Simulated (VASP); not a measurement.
Write the native input for VASP 6.6.1 that does the following.

| Item | Value |
| --- | --- |
| Task | single point |
| Functional | PBEsol |
| Dispersion | D3(BJ) |
| Potentials or basis | VASP PAW PBE potentials, release 64 (C) |
| Cutoff | 520 eV |
| k mesh | 21 × 21 × 8 |
| Occupations | gaussian, width 0.15 eV |
| Spin | no spin polarisation |
| Dipole correction | no |
| Further INCAR settings | ALGO = Normal; EDIFF = 1e-06; NBANDS = 16 |

The structure of C lies in POSCAR:

```
C
1.0
    2.4152223211      0.0000000000      0.0000000000
   -1.2076111606      2.0916438859      0.0000000000
    0.0000000000      0.0000000000      6.1609906189
C
4
Direct
    0.0000000000      0.0000000000      0.0025000000
    0.0000000000      0.0000000000      0.5025000000
    0.3333333333      0.6666666667      0.0025000000
    0.6666666667      0.3333333333      0.5025000000
```

One way to write it, as run:

INCAR

```
SYSTEM = C
ALGO = Normal
EDIFF = 1E-6
ENCUT = 520
GGA = PS
ISIF = 2
ISMEAR = 0
IVDW = 12
LASPH = .True.
LCHARG = .True.
LELF = .True.
LREAL = .False.
LVHAR = .True.
LWAVE = .False.
NBANDS = 16
NELM = 60
PREC = Accurate
SIGMA = 0.15
```

KPOINTS

```
k-points
0
Gamma
  21 21 8
  0 0 0
```

Potentials or basis: VASP PAW PBE potentials, release 64 (C).

Command:

```sh
$ cat potpaw_PBE.64/C/POTCAR > POTCAR
$ mpirun -np 1 vasp_std > vasp.out
```

Results of the run:

| Property | Result |
| --- | --- |
| Pressure | 20.3 GPa |
| Band gap on the k mesh | zero (bands 8 and 9 overlap by 0.07 eV) |
| Dispersion energy per atom | -0.118 eV |

Caveat: the stress differs along the axes, from 3 to 29 GPa; the PAW data sets were made with another functional, which shifts forces and pressure a little.

It took 70 s on 1 thread of AMD EPYC 7R13 Processor (Zen 3), on a shared host, peak memory 0.18 GiB.
